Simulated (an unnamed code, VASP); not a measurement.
Zn18HS17: VASP beside the unnamed code

```
CELL_PARAMETERS angstrom
5.71800 3.30129 0.00000
-5.71800 3.30129 0.00000
0.00000 0.00000 18.68999
ATOMIC_POSITIONS crystal
Zn 0.03273 0.03234 0.00976
Zn 0.34668 0.68254 0.00200
Zn 0.68296 0.34618 0.00199
Zn 0.99402 0.99361 0.49968
Zn 0.32711 0.66124 0.50025
Zn 0.66173 0.32665 0.50025
Zn 0.31003 0.30975 0.15412
Zn 0.65185 0.94301 0.16843
Zn 0.94330 0.65173 0.16836
Zn 0.33599 0.00143 0.66868
Zn 0.67001 0.66955 0.66750
Zn 0.00190 0.33557 0.66867
Zn 0.32175 0.99158 0.33149
Zn 0.64536 0.64488 0.33249
Zn 0.99212 0.32137 0.33146
Zn 0.34320 0.34280 0.83384
Zn 0.68039 0.00908 0.83738
Zn 0.00947 0.68000 0.83739
H 0.08927 0.08907 0.10095
S 0.29489 0.65025 0.12583
S 0.65059 0.29436 0.12584
S 0.00302 0.00258 0.62568
S 0.33486 0.66810 0.62587
S 0.66854 0.33440 0.62588
S 0.31489 0.31444 0.28298
S 0.65607 0.98492 0.29239
S 0.98531 0.65559 0.29235
S 0.34536 0.00842 0.79426
S 0.67722 0.67682 0.79276
S 0.00883 0.34500 0.79426
S 0.32769 0.99471 0.45717
S 0.65802 0.65756 0.45783
S 0.99518 0.32728 0.45715
S 0.35517 0.35474 0.95838
S 0.69075 0.01360 0.96332
S 0.01404 0.69031 0.96336
```

Alike in both runs: functional PBE; k mesh 3 × 3 × 1; occupations fermi-dirac, width 0.01 eV; collinear spin.

The unnamed code relaxed the structure, and its values are those at the end. VASP's run is a single point on that final structure, the one shown.

|  | VASP | unnamed code |
| --- | --- | --- |
| version | VASP 6.6.1 | unnamed code |
| potentials or method | VASP PAW PBE potentials, release 64 (Zn, H, S) | plane-wave PAW, scalar-relativistic |
| plane-wave cutoff (eV) | 520 | 420 |
| valence electrons in the cell | 319 | 319 |

The unnamed code gave:

```
pressure (GPa)                                                : 1.2
rms of the force components (eV/Å)                            : 0.006
net moment per atom (μB)                                      : 0.00
size of the moment on the site where the two differ most (μB) : 0.01
```

**Question.** Which values does VASP return?

**Answer.** Pressure (GPa): 1.2; rms of the force components (eV/Å): 0.017; net moment per atom (μB): 0.03; size of the moment on the site where the two differ most (μB): 0.12.

Site moments also hang on the region over which each program counts them. With one functional, cell and mesh, what is left measures potentials, basis and numerics. The unnamed code's warnings: seeded moment not kept, stress scf threshold loose.

Time and hardware:

|  | VASP | unnamed code |
| --- | --- | --- |
| wall time | not given | 8.7 min |
| run on | 1 MPI rank | 4 threads |
| processor | AMD EPYC 7R13 (Zen 3) | Intel Xeon Platinum 8488C (Sapphire Rapids) |
| GPUs | 1 NVIDIA H100 GPU | none |
| launch command | `mpirun -np 1 vasp_std > vasp.out` | `dft run input.yaml --threads 4 --pin off --max-ram 8192MiB --backend cpu --events-out ev --progress --plain --runs-dir out` |

Each run was timed once on a shared host, so it is rough. The unnamed code's time covers its whole relaxation, of 14 steps. The unnamed code was a development build. These times show the scale of the cost.
